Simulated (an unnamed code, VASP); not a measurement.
## Two plane-wave programs on Ti3H

File INCAR:

```
PREC     = Accurate       # precision mode
ENCUT    = 520            # plane-wave cutoff, eV
EDIFF    = 1E-7           # SCF threshold, eV
ISMEAR   = 0              # smearing method
SIGMA    = 0.1            # smearing width, eV
LREAL    = F              # projectors in reciprocal space
LASPH    = T              # aspherical terms in the spheres
NELM     = 60             # most SCF steps
ALGO     = Normal         # electronic algorithm
ISIF     = 2              # what is computed and relaxed
LWAVE    = F              # write WAVECAR
LCHARG   = F              # write CHGCAR
LDIPOL   = T            
IDIPOL   = 3            
DIPOL    = 0.5 0.5 0.322
GGA      = PE             # functional
NBANDS   = 47             # bands
```

KPOINTS

```
regular mesh
0
Gamma
  6 6 1
```

File POSCAR:

```
Ti3H
1.0
    4.6037402164      0.0000000000      0.0000000000
   -2.3018701082      3.9869559799      0.0000000000
    0.0000000000      0.0000000000     22.4968206792
Ti H
6 2
Direct
    0.6666666667      0.3333333333      0.1778029019
    0.3333333333      0.6666666667      0.2195747837
    0.0000000000      0.0000000000      0.2613466656
    0.6666666667      0.3333333333      0.2980472718
    0.3333333333      0.6666666667      0.3304570052
    0.0000000000      0.0000000000      0.3776898434
    0.3376320199      1.0000000000      0.4545895985
    0.6623679801      1.0000000000      0.4545895985
```

Input for the unnamed code:

```yaml
crystal:
  lattice:
    - [4.6037402164, 0.0, 0.0]
    - [-2.3018701082, 3.9869559799, 0.0]
    - [0.0, 0.0, 22.4968206792]
  atoms:
    - { symbol: Ti, position: [0.6666666667, 0.3333333333, 0.1778029019] }
    - { symbol: Ti, position: [0.3333333333, 0.6666666667, 0.2195747837] }
    - { symbol: Ti, position: [0.0, 0.0, 0.2613466656] }
    - { symbol: Ti, position: [0.6666666667, 0.3333333333, 0.2980472718] }
    - { symbol: Ti, position: [0.3333333333, 0.6666666667, 0.3304570052] }
    - { symbol: Ti, position: [0.0, 0.0, 0.3776898434] }
    - { symbol: H, position: [0.3376320199, 1.0, 0.4545895985] }
    - { symbol: H, position: [0.6623679801, 1.0, 0.4545895985] }
basis:
  ecutwfc: 420
kpoints:
  mp_grid: { grid: [6, 6, 1] }
hamiltonian:
  xc: pbe
  pseudopotentials: { kind: paw, paw: { folder: soft_1 } }
scf:
  occupations: { method: gaussian, width: 0.1 }
output:
  forces: true
  eigenvalues: true
efield:
  axis: 3
  dipole_correction: true
  ramp_width: 0.04
```

Alike in both runs: task single point; functional PBE; k mesh 6 × 6 × 1; occupations gaussian, width 0.1 eV; no spin polarisation.

|  | VASP | unnamed code |
| --- | --- | --- |
| version | VASP 6.6.1 | unnamed code |
| potentials or method | VASP PAW PBE potentials, release 64 (Ti_sv, H) | scalar-relativistic, plane waves, PAW |
| plane-wave cutoff (eV) | 520 | 420 |
| valence electrons in the cell | 74 | 74 |

```csv
,VASP,unnamed code,unnamed code less VASP
gap on the k mesh at the Fermi level (eV),none,none,-
rms of the force components (eV/Å),0.442,0.442,+0.0001
```

Atom by atom the forces differ by 0.005 eV/Å (rms over components). A gap of «none» marks a metal or a gap that the smearing closes. The functional is the same, so the differences come from potentials, cutoffs and numerics.

How long it took:

- unnamed code: 45 s of wall time on 1 thread of an Arm Neoverse V1, started by `dft run input.yaml --threads 1 --pin off --max-ram 3072MiB --backend cpu --events-out ev --progress --plain --runs-dir out`.

Each time is that of a single run on a host shared with other jobs, which can slow it. A time includes anything else that the run computed. The unnamed code was a development build.
